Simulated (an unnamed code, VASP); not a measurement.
# One calculation of Al2Ru, two programs

```
Al Ru
1.0
     0.00000    3.82675    4.20703
     2.39471    0.00000    4.20703
     2.39471    3.82675    0.00000
Al Ru
4 2
Direct
  0.07890 0.42110 0.07890
  0.42110 0.07890 0.42110
  0.17110 0.82890 0.17110
  0.82890 0.17110 0.82890
  0.75000 0.75000 0.75000
  0.50000 0.50000 0.50000
```

Change from the starting cell: volume 12.851 Å^3 an atom, stretch along a over the lengths across it, relative to the relaxed cell 1.0621.

Alike in both runs: task single point; functional LDA; k mesh 10 × 10 × 10; occupations gaussian, width 0.03 eV; no spin polarisation.

```csv
,VASP,unnamed code
version,VASP 6.6.1,unnamed code
potentials or method,"VASP PAW LDA potentials, release 64 (Al, Ru_pv)","scalar-relativistic, plane waves, PAW"
plane-wave cutoff (eV),520,420
valence electrons in the cell,40,44
```

|  | VASP | unnamed code | unnamed code less VASP |
| --- | --- | --- | --- |
| gap on the k mesh at the Fermi level (eV) | 0.38 | 0.38 | +0.001 |
| least direct gap on the mesh (eV) | 1.27 | 1.27 | -0.001 |
| pressure (GPa) | 9.4 | 8.8 | -0.57 |
| traceless stress, the component that is largest in VASP (GPa) | -12.51 | -12.48 | +0.028 |
| rms of the force components (eV/Å) | 0.079 | 0.084 | +0.0050 |

The unnamed code warns that its potentials were made for another functional, while VASP's fit it. LDA's correlation is that of Perdew and Zunger in VASP and of Perdew and Wang (1992) in the unnamed code. Atom by atom the forces differ by 0.005 eV/Å (rms over components). VASP's potentials hold 40 valence electrons a cell and the unnamed code's 44, so a difference there can come from the potentials and not from the codes.

Run times:

- unnamed code: 10 s of wall time on 4 threads of an Arm Neoverse N1, started by `dft run input.yaml --threads 4 --pin off --max-ram 8192MiB --backend cpu --events-out ev --progress --plain --runs-dir out`.

Each run was timed once on a host shared with other jobs, which can slow it. A time includes anything else that the run computed. The unnamed code was a development build.
